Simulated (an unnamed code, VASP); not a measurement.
**Two plane-wave programs on Al**

```
Al
1.0
    -1.41222    1.44643    2.02122
     1.41222   -1.44643    2.02122
     1.41222    1.44643   -2.02122
Al
1
Direct
  0.50000 0.50000 0.00000
```

Change from the starting cell: the structure that the rattled cell fell into.

Alike in both runs: task single point; functional PBE; k mesh 8 × 8 × 8; occupations gaussian, width 0.1 eV; no spin polarisation.

|  | VASP | unnamed code |
| --- | --- | --- |
| version | VASP 6.6.1 | unnamed code |
| potentials or method | VASP PAW PBE potentials, release 64 (Al) | scalar-relativistic, plane waves, PAW |
| plane-wave cutoff (eV) | 520 | 420 |
| valence electrons in the cell | 3 | 3 |

```csv
,VASP,unnamed code,unnamed code less VASP
gap on the k mesh at the Fermi level (eV),none,none,-
pressure (GPa),0.0,0.1,+0.04
"traceless stress, the component that is largest in VASP (GPa)",0.93,0.93,0.000
```

A gap of «none» marks a metal or a gap that the smearing closes. With one functional, cell and mesh, what is left measures potentials, basis and numerics.

The k mesh is coarse, so the values compare programs but aren't converged.

Run times:

|  | VASP | unnamed code |
| --- | --- | --- |
| wall time | not given | 0.85 s |
| run on | 1 core | 1 thread |
| processor | Intel Xeon Platinum 8488C (Sapphire Rapids) | Arm Neoverse V1 |
| launch command | `mpirun -np 1 vasp_std > vasp.out` | `dft run input.yaml --threads 1 --pin off --max-ram 2560MiB --backend cpu --events-out ev --progress --plain --runs-dir out` |

Each run was timed once on a host shared with other jobs, which can slow it. A run may also have computed things that aren't shown. The unnamed code was a development build.
